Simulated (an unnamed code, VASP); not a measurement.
B5W: VASP beside the unnamed code

Contents of INCAR:

```
SYSTEM = B5W
PREC = Accurate
ENCUT = 600
EDIFF = 1E-6
ISMEAR = 0
SIGMA = 0.1
LREAL = .False.
LASPH = .True.
NELM = 80
ALGO = Normal
ISIF = 3
LWAVE = .False.
LCHARG = .False.
GGA = PE
IBRION = 2
NSW = 90
EDIFFG = -0.04
```

File KPOINTS:

```
Automatic mesh
0
Gamma
  6 6 4
  0 0 0
```

POSCAR

```
B5W
1.0
    3.7973093700      0.0000000000      0.0000000000
   -1.8986546800      3.2885663800      0.0000000000
    0.0000000000      0.0000000000      4.8633378500
B W
5 1
Direct
    0.4345687500      0.0000000000      0.0000000000
    0.0000000000      0.4345687500      0.0000000000
    0.5654312500      0.5654312500      0.0000000000
    0.0000000000      0.0000000000      0.6303054400
    0.0000000000      0.0000000000      0.3696945600
    0.0000000000      0.0000000000      0.0000000000
```

Input for the unnamed code:

```yaml
crystal:
  lattice:
    - [3.79730937, 0.0, 0.0]
    - [-1.89865468, 3.28856638, 0.0]
    - [0.0, 0.0, 4.86333785]
  atoms:
    - { symbol: B, position: [0.43456875, 0.0, 0.0] }
    - { symbol: B, position: [0.0, 0.43456875, 0.0] }
    - { symbol: B, position: [0.56543125, 0.56543125, 0.0] }
    - { symbol: B, position: [0.0, 0.0, 0.63030544] }
    - { symbol: B, position: [0.0, 0.0, 0.36969456] }
    - { symbol: W, position: [0.0, 0.0, 0.0] }
basis:
  ecutwfc: 420
kpoints:
  mp_grid: { grid: [6, 6, 4] }
hamiltonian:
  xc: pbe
scf:
  occupations: { method: gaussian, width: 0.1 }
  lower_state_search: "off"
output:
  forces: true
  stress: true
  eigenvalues: true
relax:
  adjacent_minimum: "off"
  f_tol: 0.04
  max_steps: 70
  cell: { stress_tol: 0.4 }
```

Alike in both runs: task relaxation of cell and atoms; functional PBE; k mesh 6 × 6 × 4; occupations gaussian, width 0.1 eV; no spin polarisation.

|  | VASP | unnamed code |
| --- | --- | --- |
| version | VASP 6.6.1 | unnamed code |
| potentials or method | VASP PAW PBE potentials, release 64 (B, W_sv), cutoff 600 eV | scalar-relativistic, plane waves, PAW |
| valence electrons in the cell | 29 | 29 |

The unnamed code gave:

| Quantity | Value |
| --- | --- |
| gap on the k mesh at the Fermi level, each at its own relaxed structure (eV) | none |
| relaxed volume (Å³/atom) | 15.62 |
| relaxed length of the cell vector where the two differ most in proportion (Å) | 4.311 |

**Question.** Which values does VASP return?

**Answer.** gap on the k mesh at the Fermi level, each at its own relaxed structure (eV): none; relaxed volume (Å³/atom): 15.64; relaxed length of the cell vector where the two differ most in proportion (Å): 4.314.

A gap of «none» marks a metal or a gap that the smearing closes.

Neither program's run includes spin-orbit coupling. Noted on VASP's run: the volume moved by over 15 %.

Time and hardware:

|  | VASP | unnamed code |
| --- | --- | --- |
| wall time | not given | 36 s |
| run on | 1 core | 1 thread |
| processor | Intel Xeon Platinum 8559C (Emerald Rapids) | Arm Neoverse V1 |
| launch command | `mpirun -np 1 vasp_std > vasp.out` | `dft run input.yaml --threads 1 --pin off --max-ram 2560MiB --backend cpu --events-out ev --progress --plain --runs-dir out` |

Each time is that of a single run on a shared host, so it is rough. The unnamed code's time covers its whole relaxation, of 9 steps. The unnamed code was a development build.
